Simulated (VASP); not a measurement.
# NaGeCl3 (Pm-3m) in VASP: single point with PBE

Aim: the single point of NaGeCl3 with PBE.

Program: VASP 6.6.1. These are calculated values, not measurements. Logs are shortened: lines on timing, memory, paths and dates and some standing lists are left out, and cuts for length are marked.

**1. The cell of the first run**

The structure is cubic, space group Pm-3m (No. 221). Conventional cell: a = 5.191 Å, b = 5.191 Å, c = 5.191 Å, α = 90.00°, β = 90.00°, γ = 90.00°. Within 4.8 Å of Na (site symmetry m-3m) lie 12 Cl at 3.67 Å and 8 Ge at 4.50 Å. Ge (site symmetry m-3m) has 6 Cl at 2.60 Å within 3.4 Å. Within 3.4 Å of Cl (site symmetry 4/mmm) lie 2 Ge at 2.60 Å.

**2. Single point, PBE**

File INCAR:

```
PREC = Accurate ; ENCUT = 1130
EDIFF = 1E-6 ; ISMEAR = -1
SIGMA = 0.02 ; LREAL = F
LASPH = T ; NELM = 120
ALGO = Normal ; ISIF = 2
LWAVE = F ; LCHARG = F
GGA = PE ; NBANDS = 30
GGA_COMPAT = F
```

File KPOINTS:

```
regular mesh
0
Gamma
  6 6 6
```

File POSCAR:

```
NaGeCl3
1.0
    5.1908704749      0.0000000000      0.0000000000
    0.0000000000      5.1908704749      0.0000000000
    0.0000000000      0.0000000000      5.1908704749
Na Ge Cl
1 1 3
Direct
    0.0000000000      0.0000000000      0.0000000000
    0.5000000000      0.5000000000      0.5000000000
    0.5000000000      0.5000000000      0.0000000000
    0.5000000000      0.0000000000      0.5000000000
    0.0000000000      0.5000000000      0.5000000000
```

Potentials or basis: VASP PAW PBE potentials, release 64 (Na_sv, Ge_d, Cl).

Run with:

```console
$ cat potpaw_PBE.64/Na_sv/POTCAR potpaw_PBE.64/Ge_d/POTCAR potpaw_PBE.64/Cl/POTCAR > POTCAR
$ mpirun -np 1 vasp_std > vasp.out
```

OUTCAR:

```text
PREC = Accurate
   ENCUT = 1130
   EDIFF = 1E-6
   ISMEAR = -1
   LREAL = F
   LASPH = T
   NELM = 120
   ISIF = 2
   GGA = PE

 ion  position               nearest neighbor table
   1  0.000  0.000  0.000-
   2  0.500  0.500  0.500-   3 2.60   4 2.60   5 2.60   3 2.60   4 2.60   5 2.60
   3  0.500  0.500  0.000-   2 2.60   2 2.60
   4  0.500  0.000  0.500-   2 2.60   2 2.60
   5  0.000  0.500  0.500-   2 2.60   2 2.60

  LATTYP: Found a simple cubic cell.
 ALAT       =     5.1908704749

  Lattice vectors:

 A1 = (   5.1908704749,   0.0000000000,   0.0000000000)
 A2 = (   0.0000000000,   5.1908704749,   0.0000000000)
 A3 = (   0.0000000000,   0.0000000000,   5.1908704749)

Analysis of symmetry for initial positions (statically):
=====================================================================
 Subroutine PRICEL returns:
 Original cell was already a primitive cell.

 Routine SETGRP: Setting up the symmetry group for a
 simple cubic supercell.

 Subroutine GETGRP returns: Found 48 space group operations
 (whereof 48 operations were pure point group operations)
 out of a pool of 48 trial point group operations.

The static configuration has the point symmetry O_h .

Analysis of symmetry for dynamics (positions and initial velocities):
=====================================================================
 Subroutine PRICEL returns:
 Original cell was already a primitive cell.

 Routine SETGRP: Setting up the symmetry group for a
 simple cubic supercell.

 Subroutine GETGRP returns: Found 48 space group operations
 (whereof 48 operations were pure point group operations)
 out of a pool of 48 trial point group operations.

The dynamic configuration has the point symmetry O_h .

 Subroutine INISYM returns: Found 48 space group operations
 (whereof 48 operations are pure point group operations),
 and found     1 'primitive' translations

----------------------------------------------------------------------------------------

                                     Primitive cell

  volume of cell :     139.8687

  direct lattice vectors                    reciprocal lattice vectors
     5.190870475  0.000000000  0.000000000     0.192645916  0.000000000  0.000000000
     0.000000000  5.190870475  0.000000000     0.000000000  0.192645916  0.000000000
     0.000000000  0.000000000  5.190870475     0.000000000  0.000000000  0.192645916

  length of vectors
     5.190870475  5.190870475  5.190870475     0.192645916  0.192645916  0.192645916
[... 82 lines left out ...]
   EDIFF  = 0.1E-05   stopping-criterion for ELM
   LREAL  =      F    real-space projection
   EDIFFG = 0.1E-04   stopping-criterion for IOM
   NSW    =      0    number of steps for IOM
   IBRION =     -1    ionic relax: 0-MD 1-quasi-New 2-CG
   NFREE  =      0    steps in history (QN), initial steepest desc. (CG)
   ISIF   =      2    stress and relaxation
   ISYM   =      2    0-nonsym 1-usesym 2-fastsym
   POTIM  = 0.5000    time-step for ionic-motion
   TEBEG  =    0.0;   TEEND  =   0.0 temperature during run
   PSTRESS=    0.0 pullay stress
   NELECT =      44.0000    total number of electrons
   NUPDOWN=      -1.0000    fix difference up-down
   EMIN   =  10.00;   EMAX   =-10.00  energy-range for DOS
   EFERMI =   0.00;   METHOD = LEGACY
   ISMEAR =    -1;   SIGMA  =   0.02  broadening in eV -4-tet -1-fermi 0-gaus
   EFERMI_NEDOS =   21; number of points for ismear=-14 and -15
   IALGO  =     38    algorithm
   IMIX   =      4    mixing-type and parameters
     AMIX     =   0.40;   BMIX     =  1.00
     AMIX_MAG =   1.60;   BMIX_MAG =  1.00
  volume/ion in A,a.u.               =      27.97       188.78
  Fermi-wavevector in a.u.,A,eV,Ry     =   1.113403  2.104026 16.866668  1.239665
  Thomas-Fermi vector in A             =   2.249987
   LORBIT       =      0    0 simple, 1 ext, 2 COOP (PROOUT), +10 PAW based schemes
   GGA     = PE    functional components
   LHFCALC =     F    Hartree Fock is set to
   AEXX    =    0.0000 exact exchange contribution
   IVDW    =     0    specifies the selected vdW correction
   LEPSILON=     F    determine dielectric tensor
   LRPA    =     F    only Hartree local field effects (RPA)
 non-spin polarized calculation
  energy-cutoff  :     1130.00
  volume of cell :      139.87
 maximum number of plane-waves:     12140
 NGX is ok and might be reduce to    60

 number of electron      43.9999999 magnetization

 Free energy of the ion-electron system (eV)
  ---------------------------------------------------
  ext. energy  EPLUGINS =         0.00000000
  ---------------------------------------------------
  free energy    TOTEN  =       -16.68844823 eV

  energy without entropy =      -16.68844823  energy(sigma->0) =      -16.68844823

 E-fermi :   2.8666     XC(G=0):  -7.7539

 val. band max:        2.5425522771   @ k =   0.5000   0.5000   0.5000
 cond. band min:       3.2137192066   @ k =   0.5000   0.5000   0.5000
 fundamental gap:      0.6711669294
 Fermi energy:         2.8665824801

 k-point     1 :       0.0000    0.0000    0.0000
  band No.  band energies     occupation
      1     -51.3342      2.00000
      2     -23.2330      2.00000
      3     -23.2330      2.00000
      4     -23.2330      2.00000
      5     -23.0528      2.00000
      6     -23.0528      2.00000
[... 649 lines left out ...]
     29       8.9079      0.00000
     30       9.7272      0.00000

------------------------ aborting loop because EDIFF is reached ----------------------------------------

  FORCE on cell =-STRESS in cart. coord.  units (eV):
  Direction    XX          YY          ZZ          XY          YZ          ZX
  --------------------------------------------------------------------------------------
  -------------------------------------------------------------------------------------
  Total        0.4506428      0.4506428      0.4506428     -0.0000000     -0.0000000     -0.0000000
  in kB        5.1620525      5.1620525      5.1620525     -0.0000000     -0.0000000     -0.0000000
  external PRESSURE =       5.1620525 kB  Pullay stress =       0.0000000 kB

 VOLUME and BASIS-vectors are now :
 -----------------------------------------------------------------------------
  energy-cutoff  :     1130.00
  volume of cell :      139.87
      direct lattice vectors                 reciprocal lattice vectors
     5.190870475  0.000000000  0.000000000     0.192645916  0.000000000  0.000000000
     0.000000000  5.190870475  0.000000000     0.000000000  0.192645916  0.000000000
     0.000000000  0.000000000  5.190870475     0.000000000  0.000000000  0.192645916

 POSITION                                       TOTAL-FORCE (eV/Angst)
 -----------------------------------------------------------------------------------
      0.00000      0.00000      0.00000         0.000000      0.000000      0.000000
      2.59544      2.59544      2.59544         0.000000      0.000000      0.000000
      2.59544      2.59544      0.00000         0.000000      0.000000      0.000000
      2.59544      0.00000      2.59544         0.000000      0.000000      0.000000
      0.00000      2.59544      2.59544         0.000000      0.000000      0.000000
 -----------------------------------------------------------------------------------
    total drift:                                0.000000      0.000000      0.000000

  FREE ENERGIE OF THE ION-ELECTRON SYSTEM (eV)
  ---------------------------------------------------
  free  energy   TOTEN  =       -16.6884482275 eV

  energy  without entropy=      -16.6884482269  energy(sigma->0) =      -16.68844823
```

OSZICAR:

```text
N       E                     dE             d eps       ncg     rms          rms(c)
DAV:   1     0.630958532392E+03    0.63096E+03   -0.30122E+04  1510   0.333E+03
DAV:   2     0.836553358443E+02   -0.54730E+03   -0.51997E+03  1336   0.983E+02
DAV:   3    -0.110511723270E+02   -0.94707E+02   -0.92587E+02  1450   0.207E+02
DAV:   4    -0.170980574499E+02   -0.60469E+01   -0.60152E+01  1608   0.631E+01
DAV:   5    -0.174283882809E+02   -0.33033E+00   -0.33024E+00  1908   0.114E+01    0.681E+00
DAV:   6    -0.167545000705E+02    0.67389E+00   -0.11779E+00  1788   0.644E+00    0.396E+00
DAV:   7    -0.166940923683E+02    0.60408E-01   -0.27967E-01  1588   0.240E+00    0.204E+00
DAV:   8    -0.166891849411E+02    0.49074E-02   -0.46297E-02  1410   0.195E+00    0.524E-01
DAV:   9    -0.166884053021E+02    0.77964E-03   -0.32367E-03  1848   0.546E-01    0.206E-01
DAV:  10    -0.166884474460E+02   -0.42144E-04   -0.28070E-03  1380   0.439E-01    0.295E-02
DAV:  11    -0.166884438961E+02    0.35500E-05   -0.16542E-04  1754   0.131E-01    0.119E-02
DAV:  12    -0.166884466297E+02   -0.27336E-05   -0.20157E-05  1486   0.440E-02    0.801E-03
DAV:  13    -0.166884483066E+02   -0.16769E-05   -0.27981E-06  1430   0.160E-02    0.293E-03
DAV:  14    -0.166884482275E+02    0.79096E-07   -0.42131E-07   974   0.477E-03
   1 F= -.16688448E+02 E0= -.16688448E+02  d E =-.589773E-09
```

stdout:

```text
POSCAR found type information on POSCAR NaGeCl
 POSCAR found :  3 types and       5 ions
 scaLAPACK will be used
 LDA part: xc-table for (Slater+PW92), standard interpolation
 POSCAR, INCAR and KPOINTS ok, starting setup
 FFT: planning ... GRIDC
 FFT: planning ... GRID_SOFT
 FFT: planning ... GRID
 WAVECAR not read
 entering main loop
```

It took 4 min on 1 thread of AMD EPYC 7R13 (Zen 3), shared host; peak memory 0.6 GiB.

What came out:

| Item | Value |
| --- | --- |
| Free energy | -16.6884 eV |
| Pressure | 0.5 GPa |
| Band gap on the k mesh | 0.67 eV |

Levels at points of the mesh, in eV from the valence-band top:
| k point | band 20 | band 21 | band 22 | band 23 | band 24 | band 25 |
| --- | --- | --- | --- | --- | --- | --- |
| (0.00, 0.00, 0.00) | -3.47 | -3.47 | -3.47 | 1.14 | 5.36 | 5.36 |
| (0.50, 0.00, 0.00) | -3.48 | -3.48 | -2.34 | 1.68 | 2.80 | 3.64 |
| (0.50, 0.50, 0.00) | -3.85 | -2.94 | -1.13 | 1.23 | 1.23 | 3.13 |
| (0.50, 0.50, 0.50) | -2.93 | -2.93 | 0.00 | 0.67 | 0.67 | 0.67 |

A k mesh can miss the band edges.
